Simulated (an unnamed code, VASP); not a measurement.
BAs in VASP and in the unnamed code

INCAR

```
PREC = Accurate
ENCUT = 500
EDIFF = 1E-6
ISMEAR = 0
SIGMA = 0.01
LREAL = F
LASPH = T
NELM = 120
ALGO = Normal
ISIF = 2
LWAVE = F
LCHARG = F
GGA = PE
NBANDS = 11
GGA_COMPAT = F
```

KPOINTS

```
Automatic mesh
0
Gamma
  4 4 4
```

File POSCAR:

```
BAs
1.0
    0.0000000000      2.3885000000      2.3885000000
    2.3885000000      0.0000000000      2.3885000000
    2.3885000000      2.3885000000      0.0000000000
B As
1 1
Direct
    0.0000000000      0.0000000000      0.0000000000
    0.7500000000      0.7500000000      0.7500000000
```

Input for the unnamed code:

```yaml
crystal:
  lattice:
    bravais: fcc
    a: 4.777
  space_group: 216
  atoms:
    - { symbol: B, position: [0.0, 0.0, 0.0] }
    - { symbol: As, position: [0.25, 0.25, 0.75] }
  reduce_to_primitive: true
kpoints:
  mp_grid:
    grid: [4, 4, 4]
hamiltonian:
  xc: pbe
scf:
  occupations:
    method: fixed
output:
  eigenvalues: true
```

Alike in both runs: task single point; functional PBE; k mesh 4 × 4 × 4; no spin polarisation.

|  | VASP | unnamed code |
| --- | --- | --- |
| version | VASP 6.6.1 | unnamed code |
| potentials or method | VASP PAW PBE potentials, release 64 (B, As), cutoff 500 eV | plane waves, PAW |
| occupations | gaussian, width 0.01 eV | fixed |
| valence electrons in the cell | 8 | 18 |

```tsv
	VASP	unnamed code	unnamed code less VASP
gap on the k mesh at the Fermi level (eV)	1.41	1.42	+0.012
```

VASP's potentials hold 8 valence electrons a cell and the unnamed code's 18, so a difference there can come from the potentials and not from the codes.

The k mesh is coarse, so the values compare programs but aren't converged.
